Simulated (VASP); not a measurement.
# Sb2Pd2Pt in VASP: single point with PBEsol

Aim: the single point of Sb2Pd2Pt with PBEsol.

Everything below comes from runs of VASP 6.6.1. Logs are shortened: lines on timing, memory, paths and dates and some standing lists are left out, and cuts for length are marked.

## (1) The cell of the first run

The typed cell holds 10 atoms: a = 5.311 Å, b = 6.527 Å, c = 6.882 Å, α = 118.31°, β = 112.69°, γ = 90.00°.

## (2) Single point, PBEsol

Input file INCAR:

```
ALGO = Normal ; EDIFF = 1E-6
ENCUT = 500 ; GGA = PS
GGA_COMPAT = F ; ISIF = 2
ISMEAR = -1 ; LASPH = T
LCHARG = T ; LELF = T
LREAL = F ; LVHAR = T
LWAVE = F ; NBANDS = 51
NELM = 120 ; PREC = Accurate
SIGMA = 0.03
```

Input file KPOINTS:

```
k-points
0
Gamma
  4 4 4
```

Input file POSCAR:

```
Sb2Pd2Pt
1.0
    5.3111532866      0.0002523356     -0.0083558760
   -0.0001429811      6.5272528526     -0.0042337907
   -2.6458681234     -3.2604376577      5.4528508342
Sb Pd Pt
4 4 2
Direct
    0.8456260837      0.5888633582      0.6912164551
    0.1543739163      0.4111366418      0.3087835449
    0.6543656537      0.8976530123      0.3087797751
    0.3456343463      0.1023469877      0.6912202249
    0.3958229209      0.7603475677      0.7916280048
    0.8958334272      1.0312621474      0.7916164884
    0.6041770791      0.2396524323      0.2083719952
    0.1041665728     -0.0312621474      0.2083835116
    0.2500033116      0.5000278694      0.0000052455
    0.7499966884      0.4999721306      0.9999947545
```

Potentials or basis: VASP PAW PBE potentials, release 64 (Sb, Pd, Pt).

The run is started by

```bash
$ cat potpaw_PBE.64/Sb/POTCAR potpaw_PBE.64/Pd/POTCAR potpaw_PBE.64/Pt/POTCAR > POTCAR
$ mpirun -np 1 vasp_std > vasp.out
```

OUTCAR:

```text
EDIFF = 1E-6
   ENCUT = 500
   GGA = PS
   ISIF = 2
   ISMEAR = -1
   LASPH = T
   LREAL = F
   NELM = 120
   PREC = Accurate

 ion  position               nearest neighbor table
   1  0.846  0.589  0.691-   6 2.62  10 2.67   9 2.67   7 2.72   5 2.82   5 2.82   8 2.93   2 3.38
                             2 3.38
   2  0.154  0.411  0.309-   8 2.62   9 2.67  10 2.67   5 2.72   7 2.82   7 2.82   6 2.93   1 3.38
                             1 3.38
   3  0.654  0.898  0.309-   7 2.62  10 2.67   9 2.67   6 2.72   8 2.82   8 2.82   5 2.93   4 3.38
                             4 3.38
   4  0.346  0.102  0.691-   5 2.62   9 2.67  10 2.67   8 2.72   6 2.82   6 2.82   7 2.93   3 3.38
                             3 3.38
   5  0.396  0.760  0.792-   4 2.62   2 2.72   1 2.82   1 2.82   7 2.88   3 2.93   9 2.95  10 2.95
                             6 3.19   6 3.19
   6  0.896  0.031  0.792-   1 2.62   3 2.72   4 2.82   4 2.82   8 2.88   2 2.93  10 2.95   9 2.95
                             5 3.19   5 3.19
   7  0.604  0.240  0.208-   3 2.62   1 2.72   2 2.82   2 2.82   5 2.88   4 2.93  10 2.95   9 2.95
                             8 3.19   8 3.19
   8  0.104  0.969  0.208-   2 2.62   4 2.72   3 2.82   3 2.82   6 2.88   1 2.93   9 2.95  10 2.95
                             7 3.19   7 3.19
   9  0.250  0.500  0.000-  10 2.66  10 2.66   4 2.67   3 2.67   2 2.67   1 2.67   8 2.95   5 2.95
                             7 2.95   6 2.95
  10  0.750  0.500  1.000-   9 2.66   9 2.66   3 2.67   4 2.67   1 2.67   2 2.67   6 2.95   7 2.95
                             5 2.95   8 2.95

  LATTYP: Found a triclinic cell.
 ALAT       =     6.8828158969
 B/A-ratio  =     0.9483406683
 C/A-ratio  =     0.7716550820
 COS(alpha) =     0.0000266257
 COS(beta)  =     0.3859953765
 COS(gamma) =     0.4741489209

  Lattice vectors:

 A1 = (  -2.6651421821,  -3.2670675305,  -5.4402611675)
 A2 = (   0.0001429811,  -6.5272528526,   0.0042337907)
 A3 = (  -5.3111532866,  -0.0002523356,   0.0083558760)

Analysis of symmetry for initial positions (statically):
=====================================================================
 Subroutine PRICEL returns:
 Original cell was already a primitive cell.

 Routine SETGRP: Setting up the symmetry group for a
 triclinic supercell.

 Subroutine GETGRP returns: Found  2 space group operations
 (whereof  2 operations were pure point group operations)
 out of a pool of  2 trial point group operations.

The static configuration has the point symmetry S_2 .

[... 135 lines left out ...]
   ISYM   =      2    0-nonsym 1-usesym 2-fastsym
   POTIM  = 0.5000    time-step for ionic-motion
   TEBEG  =    0.0;   TEEND  =   0.0 temperature during run
   PSTRESS=    0.0 pullay stress
   NELECT =      80.0000    total number of electrons
   NUPDOWN=      -1.0000    fix difference up-down
   EMIN   =  10.00;   EMAX   =-10.00  energy-range for DOS
   EFERMI =   0.00;   METHOD = LEGACY
   ISMEAR =    -1;   SIGMA  =   0.03  broadening in eV -4-tet -1-fermi 0-gaus
   EFERMI_NEDOS =   21; number of points for ismear=-14 and -15
   IALGO  =     38    algorithm
   IMIX   =      4    mixing-type and parameters
     AMIX     =   0.40;   BMIX     =  1.00
     AMIX_MAG =   1.60;   BMIX_MAG =  1.00
  volume/ion in A,a.u.               =      18.88       127.42
  Fermi-wavevector in a.u.,A,eV,Ry     =   1.229581  2.323572 20.570246  1.511870
  Thomas-Fermi vector in A             =   2.364463
   LORBIT       =      0    0 simple, 1 ext, 2 COOP (PROOUT), +10 PAW based schemes
   GGA     = PS    functional components
   LHFCALC =     F    Hartree Fock is set to
   AEXX    =    0.0000 exact exchange contribution
   IVDW    =     0    specifies the selected vdW correction
   LEPSILON=     F    determine dielectric tensor
   LRPA    =     F    only Hartree local field effects (RPA)
 non-spin polarized calculation
  energy-cutoff  :      500.00
  volume of cell :      188.82
 maximum number of plane-waves:      4821
 NGX is ok and might be reduce to    40
   NGX = 19   NGY = 23   NGZ = 25

 number of electron      80.0000012 magnetization

 Free energy of the ion-electron system (eV)
  ---------------------------------------------------
  ext. energy  EPLUGINS =         0.00000000
  ---------------------------------------------------
  free energy    TOTEN  =       -60.46845008 eV

  energy without entropy =      -60.45535588  energy(sigma->0) =      -60.46190298

 E-fermi :   9.7105     XC(G=0): -11.9004

 val. band max:        9.6851939668   @ k =  -0.0000   0.5000   0.2500
 cond. band min:       9.7526082654   @ k =  -0.2500   0.2500  -0.2500
 fundamental gap:      0.0674142986
 Fermi energy:         9.7104645125

 k-point     1 :       0.0000    0.0000    0.0000
  band No.  band energies     occupation
      1      -2.4151      2.00000
      2      -0.4931      2.00000
      3       0.1194      2.00000
      4       0.1684      2.00000
      5       2.7839      2.00000
      6       3.9208      2.00000
[... 1285 lines left out ...]
     50      14.8969      0.00000
     51      15.3089      0.00000

 [... further k-points ...]

------------------------ aborting loop because EDIFF is reached ----------------------------------------

  FORCE on cell =-STRESS in cart. coord.  units (eV):
  Direction    XX          YY          ZZ          XY          YZ          ZX
  --------------------------------------------------------------------------------------
  -------------------------------------------------------------------------------------
  Total       -0.1669844     -0.2020644     -0.2052938     -0.0002819      0.0040651     -0.0061110
  in kB       -1.4169152     -1.7145799     -1.7419828     -0.0023917      0.0344938     -0.0518534
  external PRESSURE =      -1.6244927 kB  Pullay stress =       0.0000000 kB

 VOLUME and BASIS-vectors are now :
 -----------------------------------------------------------------------------
  energy-cutoff  :      500.00
  volume of cell :      188.82
      direct lattice vectors                 reciprocal lattice vectors
     5.311153287  0.000252336 -0.008355876     0.188426924  0.000063456  0.091467693
    -0.000142981  6.527252853 -0.004233791     0.000136999  0.153263297  0.091707608
    -2.645868123 -3.260437658  5.452850834     0.000288849  0.000119096  0.183601678

 POSITION                                       TOTAL-FORCE (eV/Angst)
 -----------------------------------------------------------------------------------
      2.66230      1.59021      3.75954        -0.000866      0.008435     -0.012762
      0.00284      1.67686      1.68072         0.000866     -0.008435      0.012762
      2.65832      4.85262      1.67446         0.000926      0.008830      0.013327
      0.00682     -1.58555      3.76580        -0.000926     -0.008830     -0.013327
      0.00762      2.38203      4.31010        -0.000502      0.006940     -0.011091
      2.66339     -2.37673      4.30895        -0.000551     -0.006545     -0.010719
      2.65752      0.88504      1.13016         0.000502     -0.006940      0.011091
      0.00175      5.64380      1.13131         0.000551      0.006545      0.010719
      1.32772      3.26385     -0.00418        -0.000546     -0.000561     -0.000052
      1.33742      0.00321      5.44444         0.000546      0.000561      0.000052
 -----------------------------------------------------------------------------------
    total drift:                                0.000000      0.000000     -0.000000

  FREE ENERGIE OF THE ION-ELECTRON SYSTEM (eV)
  ---------------------------------------------------
  free  energy   TOTEN  =       -60.4684500755 eV

  energy  without entropy=      -60.4553558765  energy(sigma->0) =      -60.46190298
```

OSZICAR:

```text
N       E                     dE             d eps       ncg     rms          rms(c)
DAV:   1     0.491789963834E+03    0.49179E+03   -0.34413E+04  3672   0.138E+03
DAV:   2    -0.363757926703E+02   -0.52817E+03   -0.49821E+03  4073   0.290E+02
DAV:   3    -0.617749829971E+02   -0.25399E+02   -0.24399E+02  4283   0.641E+01
DAV:   4    -0.622432185225E+02   -0.46824E+00   -0.46586E+00  4197   0.895E+00
DAV:   5    -0.622530023896E+02   -0.97839E-02   -0.97748E-02  4222   0.135E+00    0.200E+01
DAV:   6    -0.608632113072E+02    0.13898E+01   -0.63416E+00  4106   0.147E+01    0.990E+00
DAV:   7    -0.605643376932E+02    0.29887E+00   -0.91817E-01  3970   0.680E+00    0.552E+00
DAV:   8    -0.604824021109E+02    0.81936E-01   -0.28379E-01  4119   0.373E+00    0.139E+00
DAV:   9    -0.604699598074E+02    0.12442E-01   -0.64053E-02  4061   0.221E+00    0.456E-01
DAV:  10    -0.604687199055E+02    0.12399E-02   -0.46600E-03  4090   0.511E-01    0.241E-01
DAV:  11    -0.604684641466E+02    0.25576E-03   -0.16237E-03  4009   0.187E-01    0.384E-02
DAV:  12    -0.604684512268E+02    0.12920E-04   -0.12098E-04  4138   0.870E-02    0.225E-02
DAV:  13    -0.604684502994E+02    0.92739E-06   -0.14227E-05  4153   0.359E-02    0.917E-03
DAV:  14    -0.604684500755E+02    0.22394E-06   -0.14024E-06  2229   0.936E-03
   1 F= -.60468450E+02 E0= -.60461903E+02  d E =-.130942E-01
```

stdout:

```text
POSCAR found type information on POSCAR SbPdPt
 POSCAR found :  3 types and      10 ions
 scaLAPACK will be used
 -----------------------------------------------------------------------------
|                                                                             |
|                                                                             |
|     You enforced a specific xc type in the INCAR file but a different       |
[... 26 lines left out ...]
 -----------------------------------------------------------------------------

 LDA part: xc-table for (Slater+PW92), standard interpolation
 POSCAR, INCAR and KPOINTS ok, starting setup
 FFT: planning ... GRIDC
 FFT: planning ... GRID_SOFT
 FFT: planning ... GRID
 WAVECAR not read
 entering main loop
```

Wall time 5.4 min (1 thread of Intel Xeon (Emerald Rapids), shared host); peak memory 0.48 GiB.

What came out:

- Free energy: -60.4685 eV
- Pressure: -0.2 GPa
- Largest force: 0.016 eV/Å
- Band gap on the k mesh: zero (bands 40 and 41 overlap by 1.34 eV)

Forces on the atoms (eV/Å):
```
Sb  -0.001  0.008 -0.013
Sb   0.001 -0.008  0.013
Sb   0.001  0.009  0.013
Sb  -0.001 -0.009 -0.013
Pd  -0.001  0.007 -0.011
Pd  -0.001 -0.007 -0.011
Pd   0.001 -0.007  0.011
Pd   0.001  0.007  0.011
Pt  -0.001 -0.001  0.000
Pt   0.001  0.001  0.000
```

Levels at points of the mesh, in eV from the Fermi level:
```tsv
k point	band 38	band 39	band 40	band 41	band 42	band 43
(0.00, 0.00, 0.00)	-1.24	-1.15	-0.84	0.35	0.36	0.73
(0.50, 0.00, 0.00)	-1.25	-0.83	-0.83	0.88	0.88	1.33
(0.00, 0.50, 0.00)	-1.01	-0.23	-0.20	0.56	0.73	0.92
(0.00, 0.50, 0.50)	-1.01	-0.23	-0.20	0.56	0.73	0.92
(0.50, 0.50, 0.00)	-1.05	-0.50	-0.50	1.25	1.25	1.85
(0.50, 0.50, 0.50)	-1.05	-0.50	-0.50	1.25	1.25	1.85
(0.00, 0.00, 0.50)	-0.38	-0.22	-0.06	0.07	0.97	1.16
(0.50, 0.00, 0.50)	-1.25	-0.83	-0.83	0.88	0.88	1.33
```

Caveat: the PAW data sets were made with another functional, which shifts forces and pressure a little; spin-orbit coupling is left out, which moves the levels of the heavy elements.

The gap in the log of VASP goes by the Fermi energy; the results here count the filled bands.